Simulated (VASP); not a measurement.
Input of a VASP 6.6.1 run:

The input INCAR:

```
SYSTEM = GaP
  PREC = Accurate
  ENCUT = 500
  EDIFF = 1E-7
  ISMEAR = 0
  SIGMA = 0.01
  LREAL = .False.
  LASPH = .True.
  NELM = 120
  ALGO = Normal
  ISIF = 3
  LWAVE = .False.
  LCHARG = .False.
  GGA = CA
  IBRION = 2
  NSW = 80
  EDIFFG = -0.001
  PSTRESS = 50.0
  GGA_COMPAT = .False.
  NELMIN = 4
```

KPOINTS

```
regular mesh
0
Gamma
  10 10 10
  0 0 0
```

File POSCAR:

```
GaP
1.0
    0.0000000000      2.6514294726      2.6514294726
    2.6514294726      0.0000000000      2.6514294726
    2.6514294726      2.6514294726      0.0000000000
Ga P
1 1
Direct
    0.0000000000      0.0000000000      0.0000000000
    0.7500000000      0.7500000000      0.7500000000
```

Potentials or basis: VASP PAW LDA potentials, release 64 (Ga_d, P).

Command:

```sh
$ cat potpaw_LDA.64/Ga_d/POTCAR potpaw_LDA.64/P/POTCAR > POTCAR
$ mpirun -np 1 vasp_std > vasp.out
```

(1) Estimate the relaxed volume.

(2) Estimate the space group after relaxing (to 0.1 Å).

Results:

(1) 18.66 Å³/atom.

(2) F-43m (No. 216).

Caveat: the cell is relaxed towards a set pressure, so the run minimises the enthalpy, not the energy.

Timing: the LDA cell relaxation behind this (2 atoms in its input) took 33 s on one MPI rank of Intel Xeon 8259CL. The host was shared, so the time is rough.
